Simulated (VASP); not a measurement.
# Ti12B24H (a cell with a defect) in VASP: further runs

The runs below take Ti12B24H (a cell with a defect) through single point, with PBE.

Everything below comes from runs of VASP 6.6.1. Logs are shortened: lines on timing, memory, paths and dates and some standing lists are left out, and cuts for length are marked.

### Step 1. The cell of the first run

The cell holds a defect, 37 atoms: a = 6.064 Å, b = 9.095 Å, c = 6.448 Å, α = 90.00°, β = 90.00°, γ = 120.00°.

### Step 2. Single point, PBE

The input, INCAR:

```
PREC = Accurate
ENCUT = 420
EDIFF = 1E-6
ISMEAR = 1
SIGMA = 0.1
LREAL = Auto
LASPH = True
NELM = 120
ALGO = Normal
ISIF = 2
LWAVE = False
LCHARG = True
GGA = PE
LELF = True
LVHAR = True
NBANDS = 132
GGA_COMPAT = False
```

The input, KPOINTS:

```
regular mesh
0
Gamma
  1 1 1
```

The input, POSCAR:

```
Ti12B24H
1.0
    6.0635047500      0.0000000600      0.0000000000
   -4.5476286400      7.8767236800      0.0000000000
    0.0000000000      0.0000000000      6.4483601500
Ti B H
12 24 1
Direct
    0.0007220391     -0.0024084887      0.0149611681
   -0.0029319203      0.0001654241      0.5070279767
    0.0093750963      0.3418181352      0.0073234123
   -0.0093021360      0.3281172611      0.5134972184
   -0.0107339015      0.6615581824      0.0092755365
    0.0033803061      0.6699101319      0.5108259966
    0.4897126070     -0.0039075929      0.0064124830
    0.4992492497     -0.0002220504      0.5140586014
    0.4913940277      0.3289996039      0.0113329588
    0.5039476226      0.3371418216      0.5052072037
    0.5045632532      0.6703002650      0.0104324198
    0.4903242242      0.6622087028      0.5093588019
    0.1612853660      0.2219045712      0.2491495454
    0.3327361691      0.1099811311      0.2482494716
    0.1659696318      0.2243592719      0.7461445838
    0.3331809042      0.1099124478      0.7490774224
    0.1621663417      0.5556340641      0.2494009271
    0.3347798889      0.4448411703      0.2475407643
    0.1619185766      0.5556975423      0.7464111632
    0.3342042250      0.4447377009      0.7470700904
    0.1616439036      0.8881775310      0.2501301048
    0.3328070171      0.7761902319      0.2483322834
    0.1610834210      0.8878607749      0.7492354471
    0.3323026792      0.7766882817      0.7464913386
    0.6611751381      0.2222205617      0.2499196637
    0.8333507369      0.1103755807      0.2557011336
    0.6593894181      0.2231147152      0.7435040675
    0.8326864491      0.1104815892      0.7438332985
    0.6620419516      0.5554964396      0.2468976551
    0.8328214992      0.4440167120      0.2485616440
    0.6618275687      0.5551798105      0.7476655906
    0.8332045839      0.4441050736      0.7473622577
    0.6617089248      0.8887702863      0.2477191042
    0.8338326683      0.7766619979      0.2477150722
    0.6595997705      0.8865924773      0.7447203457
    0.8329220789      0.7762683063      0.7479233306
   -0.1696800251      0.1161311539     -0.0383356379
```

Potentials or basis: VASP PAW PBE potentials, release 64 (Ti_sv, B, H).

Launch:

```sh
> cat potpaw_PBE.64/Ti_sv/POTCAR potpaw_PBE.64/B/POTCAR potpaw_PBE.64/H/POTCAR > POTCAR
> mpirun -np 1 vasp_gam > vasp.out
```

OUTCAR:

```text
PREC = Accurate
   ENCUT = 420
   EDIFF = 1E-6
   ISMEAR = 1
   LREAL = Auto
   LASPH = True
   NELM = 120
   ISIF = 2
   GGA = PE

 ion  position               nearest neighbor table
   1  0.001  0.998  0.015-  37 1.86  21 2.28  34 2.30  14 2.30  13 2.32  33 2.33  26 2.35  23 2.42
                            16 2.45  36 2.45  28 2.49  15 2.49  35 2.50
   2  0.997  0.000  0.507-  28 2.31  23 2.34  35 2.34  15 2.34  36 2.35  16 2.36  26 2.37  21 2.41
                            13 2.41  14 2.43  34 2.43  33 2.43
   3  0.009  0.342  0.007-  37 1.80  17 2.30  18 2.31  30 2.33  13 2.34  19 2.38  20 2.39  25 2.41
                            32 2.41  26 2.43  15 2.43  28 2.49  27 2.50
   4  0.991  0.328  0.513-  28 2.27  27 2.29  15 2.30  32 2.30  19 2.34  20 2.35  26 2.39  25 2.43
                            13 2.43  30 2.44  17 2.47  18 2.49
   5  0.989  0.662  0.009-  29 2.30  30 2.31  34 2.31  17 2.33  21 2.37  22 2.37  32 2.41  31 2.41
                            36 2.41  19 2.43  23 2.45  24 2.47
   6  0.003  0.670  0.511-  24 2.30  19 2.30  23 2.30  36 2.31  32 2.34  31 2.36  21 2.40  17 2.42
                            22 2.42  34 2.42  30 2.45  29 2.47
   7  0.490  0.996  0.006-  37 1.81  14 2.32  22 2.33  21 2.33  33 2.34  25 2.37  16 2.39  23 2.39
                            24 2.41  26 2.42  35 2.43  27 2.46  28 2.47
   8  0.499  1.000  0.514-  35 2.28  28 2.29  27 2.30  16 2.31  24 2.31  23 2.34  26 2.42  33 2.44
                            25 2.44  14 2.44  22 2.46  21 2.46
   9  0.491  0.329  0.011-  14 2.30  18 2.31  13 2.31  25 2.32  29 2.34  30 2.36  16 2.42  15 2.42
[... 23 lines left out ...]
  21  0.162  0.888  0.250-  34 1.72  14 1.75  22 1.78   1 2.28   7 2.33   5 2.37   6 2.40   2 2.41
                             8 2.46
  22  0.333  0.776  0.248-  33 1.73  17 1.74  21 1.78  11 2.32   7 2.33   5 2.37  12 2.41   6 2.42
                             8 2.46
  23  0.161  0.888  0.749-  36 1.72  16 1.75  24 1.77   6 2.30   8 2.34   2 2.34   7 2.39   1 2.42
                             5 2.45
  24  0.332  0.777  0.746-  35 1.72  19 1.74  23 1.77   6 2.30   8 2.31  12 2.31   7 2.41  11 2.44
                             5 2.47
  25  0.661  0.222  0.250-  14 1.72  30 1.75  26 1.79   9 2.32   7 2.37  10 2.39   3 2.41   4 2.43
                             8 2.44
  26  0.833  0.110  0.256-  13 1.72  33 1.75  25 1.79   1 2.35   2 2.37   4 2.39   7 2.42   8 2.42
                             3 2.43
  27  0.659  0.223  0.744-  16 1.71  32 1.74  28 1.80   4 2.29   8 2.30  10 2.30   9 2.43   7 2.46
                             3 2.50
  28  0.833  0.110  0.744-  37 1.41  15 1.75  35 1.76  27 1.80   4 2.27   8 2.29   2 2.31   7 2.47
                             1 2.49   3 2.49
  29  0.662  0.555  0.247-  18 1.72  34 1.74  30 1.77   5 2.30  11 2.31   9 2.34  10 2.39  12 2.43
                             6 2.47
  30  0.833  0.444  0.249-  17 1.73  25 1.75  29 1.77   5 2.31   3 2.33   9 2.36  10 2.39   4 2.44
                             6 2.45
  31  0.662  0.555  0.748-  20 1.72  36 1.74  32 1.77  10 2.32  12 2.32   6 2.36   5 2.41  11 2.42
                             9 2.46
  32  0.833  0.444  0.747-  19 1.73  27 1.74  31 1.77   4 2.30  10 2.33   6 2.34   5 2.41   3 2.41
                             9 2.47
  33  0.662  0.889  0.248-  22 1.73  26 1.75  34 1.79  11 2.30   1 2.33   7 2.34   2 2.43   8 2.44
                            12 2.46
  34  0.834  0.777  0.248-  21 1.72  29 1.74  33 1.79   1 2.30  11 2.31   5 2.31   6 2.42   2 2.43
                            12 2.47
  35  0.660  0.887  0.745-  24 1.72  28 1.76  36 1.78   8 2.28  12 2.33   2 2.34  11 2.42   7 2.43
                             1 2.50
  36  0.833  0.776  0.748-  23 1.72  31 1.74  35 1.78   6 2.31   2 2.35  12 2.37   5 2.41  11 2.42
                             1 2.45
  37  0.830  0.116  0.962-  28 1.41   3 1.80   7 1.81   1 1.86

  LATTYP: Found a simple monoclinic cell.
 ALAT       =     6.0635047500
 B/A-ratio  =     1.0634707840
 C/A-ratio  =     1.3228756557
 COS(beta)  =    -0.1889822365

  Lattice vectors:

 A1 = (   6.0635047500,   0.0000000600,   0.0000000000)
 A2 = (   0.0000000000,   0.0000000000,   6.4483601500)
 A3 = (  -1.5158761100,  -7.8767237400,   0.0000000000)

Analysis of symmetry for initial positions (statically):
=====================================================================
 Subroutine PRICEL returns:
 Original cell was already a primitive cell.

 Routine SETGRP: Setting up the symmetry group for a
 simple monoclinic supercell.

 Subroutine GETGRP returns: Found  1 space group operations
 (whereof  1 operations were pure point group operations)
 out of a pool of  4 trial point group operations.

The static configuration has the point symmetry C_1 .

Analysis of symmetry for dynamics (positions and initial velocities):
=====================================================================
 Subroutine PRICEL returns:
 Original cell was already a primitive cell.

 Routine SETGRP: Setting up the symmetry group for a
 simple monoclinic supercell.

 Subroutine GETGRP returns: Found  1 space group operations
 (whereof  1 operations were pure point group operations)
 out of a pool of  4 trial point group operations.

[... 56 lines left out ...]
     0.832922079  0.776268306  0.747923331
     0.830319975  0.116131154  0.961664362

  ion indices of the primitive-cell ions
   primitive index   ion index
                 1           1
                 2           2
                 3           3
                 4           4
                 5           5
                 6           6
[... 29 lines left out ...]
                36          36
                37          37

----------------------------------------------------------------------------------------

 KPOINTS: regular mesh

Automatic generation of k-mesh.
 Grid dimensions read from file:
 generate k-points for:    1    1    1

 Generating k-lattice:

  Cartesian coordinates                     Fractional coordinates (reciprocal lattice)
     0.164921120  0.095217255  0.000000000     1.000000000  0.000000000  0.000000000
    -0.000000001  0.126956338  0.000000000     0.000000000  1.000000000  0.000000000
     0.000000000  0.000000000  0.155078187     0.000000000  0.000000000  1.000000000

  Length of vectors
     0.190434507  0.126956338  0.155078187

  Shift w.r.t. Gamma in fractional coordinates (k-lattice)
     0.000000000  0.000000000  0.000000000

 Subroutine IBZKPT returns following result:
 ===========================================

 Found      1 irreducible k-points:

 Following reciprocal coordinates:
            Coordinates               Weight
  0.000000  0.000000  0.000000      1.000000
   k-points           NKPTS =      1   k-points in BZ     NKDIM =      1   number of bands    NBANDS=    132
   number of dos      NEDOS =    301   number of ions     NIONS =     37
   total plane-waves  NPLWV = 129024
   dimension x,y,z NGX =    42 NGY =   64 NGZ =   48
   dimension x,y,z NGXF=    84 NGYF=  128 NGZF=   96
   ions per type =              12  24   1
   NGX,Y,Z   is equivalent  to a cutoff of  11.52, 11.70, 12.37 a.u.
   NGXF,Y,Z  is equivalent  to a cutoff of  23.03, 23.40, 24.75 a.u.
 SYSTEM =  unknown system
   PREC   = accura    normal or accurate (medium, high low for compatibility)
   ISTART =      0    job   : 0-new  1-cont  2-samecut
   ICHARG =      2    charge: 1-file 2-atom 10-const
   ISPIN  =      1    spin polarized calculation?
   LNONCOLLINEAR =      F non collinear calculations
   LSORBIT =      F    spin-orbit coupling
   LASPH  =      T    aspherical Exc in radial PAW
   ENCUT  =  420.0 eV  30.87 Ry    5.56 a.u.  10.13 15.20 10.78*2*pi/ulx,y,z
   NELM   =    120;   NELMIN=  2; NELMDL= -5     # of ELM steps
   EDIFF  = 0.1E-05   stopping-criterion for ELM
   LREAL  =      T    real-space projection
   EDIFFG = 0.1E-04   stopping-criterion for IOM
   NSW    =      0    number of steps for IOM
[... 5 lines left out ...]
   TEBEG  =    0.0;   TEEND  =   0.0 temperature during run
   PSTRESS=    0.0 pullay stress
   NELECT =     217.0000    total number of electrons
   NUPDOWN=      -1.0000    fix difference up-down
   EMIN   =  10.00;   EMAX   =-10.00  energy-range for DOS
   EFERMI =   0.00;   METHOD = LEGACY
   ISMEAR =     1;   SIGMA  =   0.10  broadening in eV -4-tet -1-fermi 0-gaus
   EFERMI_NEDOS =   21; number of points for ismear=-14 and -15
   IALGO  =     38    algorithm
   IMIX   =      4    mixing-type and parameters
     AMIX     =   0.40;   BMIX     =  1.00
     AMIX_MAG =   1.60;   BMIX_MAG =  1.00
  volume/ion in A,a.u.               =       8.32        56.17
  Fermi-wavevector in a.u.,A,eV,Ry     =   1.456762  2.752881 28.873670  2.122155
  Thomas-Fermi vector in A             =   2.573642
   LORBIT       =      0    0 simple, 1 ext, 2 COOP (PROOUT), +10 PAW based schemes
   GGA     = PE    functional components
   LHFCALC =     F    Hartree Fock is set to
   AEXX    =    0.0000 exact exchange contribution
   IVDW    =     0    specifies the selected vdW correction
   LEPSILON=     F    determine dielectric tensor
   LRPA    =     F    only Hartree local field effects (RPA)
 non-spin polarized calculation
 Methfessel and Paxton  Order N= 1 SIGMA  =   0.10
  energy-cutoff  :      420.00
  volume of cell :      307.98
 maximum number of plane-waves:      3009
 NGX is ok and might be reduce to    42

 number of electron     217.0000002 magnetization

 Free energy of the ion-electron system (eV)
  ---------------------------------------------------
  ext. energy  EPLUGINS =         0.00000000
  ---------------------------------------------------
  free energy    TOTEN  =      -289.12272322 eV

  energy without entropy =     -289.12031451  energy(sigma->0) =     -289.12192032

 E-fermi :   9.9414     XC(G=0): -12.7853

 val. band max:        9.9382800557   @ k =   0.0000   0.0000   0.0000
 cond. band min:      10.0860448132   @ k =   0.0000   0.0000   0.0000
 fundamental gap:      0.1477647575
 Fermi energy:         9.9413675168

 k-point     1 :       0.0000    0.0000    0.0000
  band No.  band energies     occupation
      1     -47.0464      2.00000
      2     -46.9606      2.00000
      3     -46.9334      2.00000
      4     -46.9106      2.00000
      5     -46.9002      2.00000
      6     -46.8863      2.00000
[... 112 lines left out ...]
    119      11.7341     -0.00000
    120      11.8647     -0.00000
 [bands above 120 left out]

------------------------ aborting loop because EDIFF is reached ----------------------------------------

  FORCE on cell =-STRESS in cart. coord.  units (eV):
  Direction    XX          YY          ZZ          XY          YZ          ZX
  --------------------------------------------------------------------------------------
  -------------------------------------------------------------------------------------
  Total       13.3107812     17.8871547     -4.6746204      1.7984772     -0.4210349      0.3034451
  in kB       69.2461299     93.0536097    -24.3185854      9.3561439     -2.1903325      1.5785998
  external PRESSURE =      45.9937181 kB  Pullay stress =       0.0000000 kB

 VOLUME and BASIS-vectors are now :
 -----------------------------------------------------------------------------
  energy-cutoff  :      420.00
  volume of cell :      307.98
      direct lattice vectors                 reciprocal lattice vectors
     6.063504750  0.000000060  0.000000000     0.164921120  0.095217255  0.000000000
    -4.547628640  7.876723680  0.000000000    -0.000000001  0.126956338  0.000000000
     0.000000000  0.000000000  6.448360150     0.000000000  0.000000000  0.155078187

 POSITION                                       TOTAL-FORCE (eV/Angst)
 -----------------------------------------------------------------------------------
     -4.53230      7.85775      0.09648         0.016297      0.002176     -0.018176
      6.04497      0.00130      3.26950        -0.007414     -0.010232     -0.005521
     -1.49762      2.69241      0.04722        -0.011188     -0.000737     -0.012171
      4.51495      2.58449      3.31122         0.006369      0.015269     -0.016584
      2.98990      5.21091      0.05981         0.003916      0.004435     -0.005413
     -3.02601      5.27670      3.29399         0.000813     -0.005586     -0.016952
[... 29 lines left out ...]
      1.52025      6.11445      4.82288        -0.006421     -0.001132      0.003349
      4.50653      0.91473      6.20116        -0.001693     -0.003618      0.005137
 -----------------------------------------------------------------------------------
    total drift:                                0.003053     -0.000860      0.004325

  FREE ENERGIE OF THE ION-ELECTRON SYSTEM (eV)
  ---------------------------------------------------
  free  energy   TOTEN  =      -289.1227232190 eV

  energy  without entropy=     -289.1203145107  energy(sigma->0) =     -289.12192032
```

It took 2.4 min on 1 thread of Intel Xeon (Emerald Rapids), shared host; peak memory 0.34 GiB.

What came out:

```
Free energy            : -289.1227 eV
Pressure               : 4.6 GPa
Largest force          : 0.028 eV/Å
Band gap on the k mesh : zero (an odd number of electrons rules out a gap without spin polarisation)
```

Forces on the atoms (eV/Å):
```
Ti   0.016  0.002 -0.018
Ti  -0.007 -0.010 -0.006
Ti  -0.011 -0.001 -0.012
Ti   0.006  0.015 -0.017
Ti   0.004  0.004 -0.005
Ti   0.001 -0.006 -0.017
Ti  -0.023 -0.015 -0.001
Ti   0.006  0.004 -0.019
Ti   0.007  0.009 -0.013
Ti  -0.012 -0.013 -0.011
Ti   0.003 -0.004 -0.017
Ti   0.004  0.004 -0.006
B    0.006  0.004  0.007
B    0.002  0.005  0.006
B    0.001 -0.003  0.010
B   -0.006  0.001  0.008
B    0.000  0.002  0.006
B   -0.002 -0.003  0.008
B    0.002 -0.005  0.004
B   -0.001  0.000  0.002
B    0.008 -0.004  0.002
B   -0.007  0.002  0.004
B    0.003  0.006  0.004
B   -0.001  0.001  0.007
B    0.001  0.002  0.009
B   -0.006  0.000  0.002
B    0.006 -0.001  0.010
B    0.004  0.008  0.005
B    0.002 -0.006  0.004
B   -0.001 -0.002  0.002
B   -0.002  0.005  0.007
B    0.000 -0.001  0.007
B    0.003  0.001  0.008
B   -0.003  0.003  0.008
B    0.007 -0.001  0.005
B   -0.006 -0.001  0.003
H   -0.002 -0.004  0.005
```

Stress tensor (GPa, compression positive):
```
 6.92  0.94  0.16
 0.94  9.31 -0.22
 0.16 -0.22 -2.43
```

Caveat: the k points lie up to 1.06 Å⁻¹ apart, too coarse for converged energies and pressures of a metal; an odd number of electrons without spin polarisation forces a metal; a magnetic or distorted state may lie lower.

[end of part 1 of 2]

The gap in the log of VASP goes by the Fermi energy; the results here count the filled bands.